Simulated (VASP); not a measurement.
# AlAs (m.ka) in VASP: single point with PBE

Aim: the single point of AlAs (m.ka) with PBE.

Program: VASP 6.6.1. These are calculated values, not measurements. Logs are shortened: lines on timing, memory, paths and dates and some standing lists are left out, and cuts for length are marked.

### 1 The cell of the first run

The cell holds a slab with vacuum, 12 atoms: a = 4.050 Å, b = 5.728 Å, c = 31.480 Å, α = 90.00°, β = 90.00°, γ = 90.00°.

### 2 Single point, PBE

Contents of INCAR:

```
SYSTEM = AlAs
PREC = Accurate
ENCUT = 400
EDIFF = 1E-6
ISMEAR = 1
SIGMA = 0.1
LREAL = .False.
LASPH = .True.
NELM = 120
ALGO = Normal
ISIF = 2
LWAVE = .False.
LCHARG = .True.
LDIPOL = .True.
IDIPOL = 3
DIPOL = 0.5 0.5 0.361
GGA = PE
LELF = .True.
LVHAR = .True.
LVACPOTAV = .True.
NBANDS = 36
GGA_COMPAT = .False.
NELMDL = -8
```

Contents of KPOINTS:

```
Automatic mesh
0
Gamma
  12 10 1
  0 0 0
```

Contents of POSCAR:

```
AlAs
1.0
    4.0501042804      0.0000000000      0.0000000000
    0.0000000000      5.7277124268      0.0000000000
    0.0000000000      0.0000000000     31.4800384550
Al As
6 6
Direct
    0.0000000000      0.2006010101      0.2150052282
    0.5000000000      0.6177393338      0.2598148072
    0.0000000000      0.1236614934      0.3282620091
    0.5000000000      0.6238703000      0.3908075972
    0.0000000000      0.1238036092      0.4562544777
    0.5000000000      0.5562767831      0.5256408925
    0.5000000000      0.4019630447      0.1914712694
    0.0000000000      0.8692853493      0.2639521130
    0.5000000000      0.3757429268      0.3263846807
    0.0000000000      0.8722211008      0.3923894395
    0.5000000000      0.3730447986      0.4550647148
    1.0000000000      0.9053854968      0.5246367860
```

Potentials or basis: VASP PAW PBE potentials, release 64 (Al, As).

Run with:

```console
$ cat potpaw_PBE.64/Al/POTCAR potpaw_PBE.64/As/POTCAR > POTCAR
$ mpirun -np 1 vasp_std > vasp.out
```

OUTCAR:

```text
SYSTEM = AlAs
   PREC = Accurate
   ENCUT = 400
   EDIFF = 1E-6
   ISMEAR = 1
   LREAL = .False.
   LASPH = .True.
   NELM = 120
   ISIF = 2
   GGA = PE
   NELMDL = -8

 ion  position               nearest neighbor table
   1  0.000  0.201  0.215-   8 2.44   7 2.45   7 2.45
   2  0.500  0.618  0.260-   7 2.48   8 2.49   8 2.49   9 2.51
   3  0.000  0.124  0.328-  10 2.48   9 2.49   9 2.49   8 2.49
   4  0.500  0.624  0.391-  10 2.48  10 2.48   9 2.48  11 2.48
   5  0.000  0.124  0.456-  10 2.47  11 2.48  11 2.48  12 2.49
   6  0.500  0.556  0.526-  11 2.46  12 2.85  12 2.85
   7  0.500  0.402  0.191-   1 2.45   1 2.45   2 2.48
   8  0.000  0.869  0.264-   1 2.44   2 2.49   2 2.49   3 2.49
   9  0.500  0.376  0.326-   4 2.48   3 2.49   3 2.49   2 2.51
  10  0.000  0.872  0.392-   5 2.47   4 2.48   4 2.48   3 2.48
  11  0.500  0.373  0.455-   6 2.46   5 2.48   5 2.48   4 2.48
  12  0.000  0.905  0.525-   5 2.49   6 2.85   6 2.85

  LATTYP: Found a simple orthorhombic cell.
 ALAT       =     4.0501042804
 B/A-ratio  =     1.4142135684
 C/A-ratio  =     7.7726488692

  Lattice vectors:

 A1 = (   4.0501042804,   0.0000000000,   0.0000000000)
 A2 = (   0.0000000000,   5.7277124268,   0.0000000000)
 A3 = (   0.0000000000,   0.0000000000,  31.4800384550)

Analysis of symmetry for initial positions (statically):
=====================================================================
 Subroutine PRICEL returns:
 Original cell was already a primitive cell.

 Routine SETGRP: Setting up the symmetry group for a
 simple orthorhombic supercell.

 Subroutine GETGRP returns: Found  2 space group operations
 (whereof  2 operations were pure point group operations)
 out of a pool of  8 trial point group operations.

The static configuration has the point symmetry C_1h.

Analysis of symmetry for dynamics (positions and initial velocities):
=====================================================================
 Subroutine PRICEL returns:
 Original cell was already a primitive cell.

 Routine SETGRP: Setting up the symmetry group for a
 simple orthorhombic supercell.

 Subroutine GETGRP returns: Found  2 space group operations
 (whereof  2 operations were pure point group operations)
 out of a pool of  8 trial point group operations.

The dynamic configuration has the point symmetry C_1h.

 Subroutine INISYM returns: Found  2 space group operations
 (whereof  2 operations are pure point group operations),
 and found     1 'primitive' translations

----------------------------------------------------------------------------------------

                                     Primitive cell

  volume of cell :     730.2687

  direct lattice vectors                    reciprocal lattice vectors
     4.050104280  0.000000000  0.000000000     0.246907223  0.000000000  0.000000000
     0.000000000  5.727712427  0.000000000     0.000000000  0.174589771  0.000000000
     0.000000000  0.000000000 31.480038455     0.000000000  0.000000000  0.031766162

  length of vectors
     4.050104280  5.727712427 31.480038455     0.246907223  0.174589771  0.031766162

  position of ions in fractional coordinates (direct lattice)
     0.000000000  0.200601010  0.215005228
     0.500000000  0.617739334  0.259814807
     0.000000000  0.123661493  0.328262009
     0.500000000  0.623870300  0.390807597
     0.000000000  0.123803609  0.456254478
     0.500000000  0.556276783  0.525640893
     0.500000000  0.401963045  0.191471269
     0.000000000  0.869285349  0.263952113
     0.500000000  0.375742927  0.326384681
     0.000000000  0.872221101  0.392389440
     0.500000000  0.373044799  0.455064715
     0.000000000  0.905385497  0.524636786

  ion indices of the primitive-cell ions
   primitive index   ion index
                 1           1
                 2           2
                 3           3
                 4           4
                 5           5
                 6           6
                 7           7
                 8           8
                 9           9
                10          10
                11          11
                12          12

----------------------------------------------------------------------------------------

 KPOINTS: Automatic mesh

Automatic generation of k-mesh.
 Grid dimensions read from file:
 generate k-points for:   12   10    1

 Generating k-lattice:

  Cartesian coordinates                     Fractional coordinates (reciprocal lattice)
     0.020575602  0.000000000  0.000000000     0.083333333  0.000000000  0.000000000
     0.000000000  0.017458977  0.000000000     0.000000000  0.100000000  0.000000000
     0.000000000  0.000000000  0.031766162     0.000000000  0.000000000  1.000000000

  Length of vectors
     0.020575602  0.017458977  0.031766162

  Shift w.r.t. Gamma in fractional coordinates (k-lattice)
     0.000000000  0.000000000  0.000000000

 Subroutine IBZKPT returns following result:
 ===========================================

 Found     42 irreducible k-points:

 Following reciprocal coordinates:
            Coordinates               Weight
  0.000000  0.000000  0.000000      1.000000
  0.083333  0.000000  0.000000      2.000000
  0.166667  0.000000  0.000000      2.000000
  0.250000  0.000000  0.000000      2.000000
  0.333333  0.000000  0.000000      2.000000
  0.416667  0.000000  0.000000      2.000000
[... 16 lines left out ...]
  0.083333  0.300000  0.000000      4.000000
  0.166667  0.300000  0.000000      4.000000
 [... further k-points ...]
   k-points           NKPTS =     42   k-points in BZ     NKDIM =     42   number of bands    NBANDS=     36
   number of dos      NEDOS =    301   number of ions     NIONS =     12
   total plane-waves  NPLWV = 235200
   dimension x,y,z NGX =    28 NGY =   40 NGZ =  210
   dimension x,y,z NGXF=    56 NGYF=   80 NGZF=  420
   ions per type =               6   6
   NGX,Y,Z   is equivalent  to a cutoff of  11.49, 11.61, 11.09 a.u.
   NGXF,Y,Z  is equivalent  to a cutoff of  22.99, 23.22, 22.18 a.u.
 SYSTEM =  AlAs
   PREC   = accura    normal or accurate (medium, high low for compatibility)
   ISTART =      0    job   : 0-new  1-cont  2-samecut
   ICHARG =      2    charge: 1-file 2-atom 10-const
   ISPIN  =      1    spin polarized calculation?
   LNONCOLLINEAR =      F non collinear calculations
   LSORBIT =      F    spin-orbit coupling
   LASPH  =      T    aspherical Exc in radial PAW
   ENCUT  =  400.0 eV  29.40 Ry    5.42 a.u.   6.60  9.34 51.34*2*pi/ulx,y,z
   NELM   =    120;   NELMIN=  2; NELMDL= -8     # of ELM steps
   EDIFF  = 0.1E-05   stopping-criterion for ELM
   LREAL  =      F    real-space projection
   EDIFFG = 0.1E-04   stopping-criterion for IOM
   NSW    =      0    number of steps for IOM
   IBRION =     -1    ionic relax: 0-MD 1-quasi-New 2-CG
   NFREE  =      0    steps in history (QN), initial steepest desc. (CG)
   ISIF   =      2    stress and relaxation
   ISYM   =      2    0-nonsym 1-usesym 2-fastsym
   POTIM  = 0.5000    time-step for ionic-motion
   TEBEG  =    0.0;   TEEND  =   0.0 temperature during run
   PSTRESS=    0.0 pullay stress
   NELECT =      48.0000    total number of electrons
   NUPDOWN=      -1.0000    fix difference up-down
   EMIN   =  10.00;   EMAX   =-10.00  energy-range for DOS
   EFERMI =   0.00;   METHOD = LEGACY
   ISMEAR =     1;   SIGMA  =   0.10  broadening in eV -4-tet -1-fermi 0-gaus
   EFERMI_NEDOS =   21; number of points for ismear=-14 and -15
   IALGO  =     38    algorithm
   IMIX   =      4    mixing-type and parameters
     AMIX     =   0.40;   BMIX     =  1.00
     AMIX_MAG =   1.60;   BMIX_MAG =  1.00
  volume/ion in A,a.u.               =      60.86       410.67
  Fermi-wavevector in a.u.,A,eV,Ry     =   0.660685  1.248513  5.939004  0.436504
  Thomas-Fermi vector in A             =   1.733210
   LORBIT       =      0    0 simple, 1 ext, 2 COOP (PROOUT), +10 PAW based schemes
   GGA     = PE    functional components
   LHFCALC =     F    Hartree Fock is set to
   AEXX    =    0.0000 exact exchange contribution
   IVDW    =     0    specifies the selected vdW correction
   LEPSILON=     F    determine dielectric tensor
   LRPA    =     F    only Hartree local field effects (RPA)
 non-spin polarized calculation
 Methfessel and Paxton  Order N= 1 SIGMA  =   0.10
  energy-cutoff  :      400.00
  volume of cell :      730.27
 maximum number of plane-waves:     13334
 NGX is ok and might be reduce to    28
   NGX = 13   NGY = 19   NGZ =103

 dipolmoment           0.000000      0.000000      0.005668 electrons x Angstroem

 number of electron      48.0000003 magnetization

 dipolmoment           0.000000      0.000000     -0.010873 electrons x Angstroem

 Free energy of the ion-electron system (eV)
  ---------------------------------------------------
  ext. energy  EPLUGINS =         0.00000000
  ---------------------------------------------------
  free energy    TOTEN  =       -52.52553349 eV

  energy without entropy =      -52.52919171  energy(sigma->0) =      -52.52675290

 E-fermi :  -1.2326     XC(G=0):  -3.9800

 val. band max:       -1.2666826165   @ k =   0.4167   0.4000   0.0000
 cond. band min:      -1.2177675910   @ k =   0.0000   0.1000   0.0000
 fundamental gap:      0.0489150255
 Fermi energy:        -1.2325853717

 k-point     1 :       0.0000    0.0000    0.0000
  band No.  band energies     occupation
      1     -13.3465      2.00000
      2     -12.9135      2.00000
      3     -12.2628      2.00000
      4     -11.7661      2.00000
      5     -11.6018      2.00000
      6     -11.0878      2.00000
[... 28 lines left out ...]
     35       2.5627      0.00000
     36       2.6095      0.00000

 k-point     2 :       0.0833    0.0000    0.0000
  band No.  band energies     occupation
      1     -13.3034      2.00000
      2     -12.8733      2.00000
      3     -12.2290      2.00000
      4     -11.7448      2.00000
      5     -11.5902      2.00000
      6     -11.0704      2.00000
[... 850 lines left out ...]
 k-point    24 :       0.1667    0.3000    0.0000
  band No.  band energies     occupation
      1     -12.9272      2.00000
      2     -12.5699      2.00000
      3     -12.1116      2.00000
      4     -12.0239      2.00000
      5     -11.7757      2.00000
      6     -11.1053      2.00000
[... 28 lines left out ...]
     35       2.6992      0.00000
     36       2.9389      0.00000

 [... further k-points ...]
[... 5 lines left out ...]
  --------------------------------------------------------------------------------------
  -------------------------------------------------------------------------------------
  Total       -3.9732003     -4.8410450      0.9496493      0.0000000      1.7137930      0.0000000
  in kB       -8.7170267    -10.6210397      2.0834888      0.0000000      3.7599864      0.0000000
  external PRESSURE =      -5.7515259 kB  Pullay stress =       0.0000000 kB

 VOLUME and BASIS-vectors are now :
 -----------------------------------------------------------------------------
  energy-cutoff  :      400.00
  volume of cell :      730.27
      direct lattice vectors                 reciprocal lattice vectors
     4.050104280  0.000000000  0.000000000     0.246907223  0.000000000  0.000000000
     0.000000000  5.727712427  0.000000000     0.000000000  0.174589771  0.000000000
     0.000000000  0.000000000 31.480038455     0.000000000  0.000000000  0.031766162

 POSITION                                       TOTAL-FORCE (eV/Angst)
 -----------------------------------------------------------------------------------
      0.00000      1.14898      6.76837         0.000000     -0.074166     -0.009247
      2.02505      3.53823      8.17898         0.000000      0.071046      0.005695
      0.00000      0.70830     10.33370         0.000000     -0.106448      0.052873
      2.02505      3.57335     12.30264         0.000000      0.261375     -0.063582
      0.00000      0.70911     14.36291         0.000000     -0.604738     -0.012325
      2.02505      3.18619     16.54720         0.000000      2.019545     -0.730379
      2.02505      2.30233      6.02752         0.000000      0.027697     -0.005875
      0.00000      4.97902      8.30922         0.000000     -0.001951     -0.061664
      2.02505      2.15215     10.27460         0.000000     -0.046001      0.005101
      0.00000      4.99583     12.35243         0.000000      0.035870     -0.176363
      2.02505      2.13669     14.32545         0.000000     -0.364412      0.124220
      0.00000      5.18579     16.51559         0.000000     -1.217817      0.871545
 -----------------------------------------------------------------------------------
    total drift:                               -0.000000     -0.000413      0.000167

  FREE ENERGIE OF THE ION-ELECTRON SYSTEM (eV)
  ---------------------------------------------------
  free  energy   TOTEN  =       -52.5255334945 eV

  energy  without entropy=      -52.5291917134  energy(sigma->0) =      -52.52675290

 vacuum level on the upper side and lower side of the slab         3.372         3.457
```

Wall time 15 min (1 thread of AMD EPYC 9R45 (Zen 5), shared host); peak memory 0.86 GiB.

Results:

- Free energy: -52.5255 eV
- Largest force: 2.148 eV/Å
- Band gap on the k mesh: zero (band 24 reaches -1.08 eV, above the bottom of band 25 at -1.39 eV)

Forces on the atoms (eV/Å):
```
Al   0.000 -0.074 -0.009
Al   0.000  0.071  0.006
Al   0.000 -0.106  0.053
Al   0.000  0.261 -0.064
Al   0.000 -0.605 -0.012
Al   0.000  2.020 -0.730
As   0.000  0.028 -0.006
As   0.000 -0.002 -0.062
As   0.000 -0.046  0.005
As   0.000  0.036 -0.176
As   0.000 -0.364  0.124
As   0.000 -1.218  0.872
```

Levels at points of the mesh, in eV from the Fermi level:
| k point | band 22 | band 23 | band 24 | band 25 | band 26 | band 27 |
| --- | --- | --- | --- | --- | --- | --- |
| (0.00, 0.00, 0.00) | -0.69 | -0.66 | -0.13 | 0.23 | 1.10 | 1.51 |
| (0.50, 0.00, 0.00) | -1.83 | -1.32 | -0.50 | 0.24 | 0.36 | 1.24 |
| (0.00, 0.50, 0.00) | -1.15 | -0.80 | 0.05 | 0.32 | 1.41 | 1.73 |
| (0.50, 0.50, 0.00) | -1.45 | -1.18 | -0.75 | -0.15 | 1.32 | 2.34 |
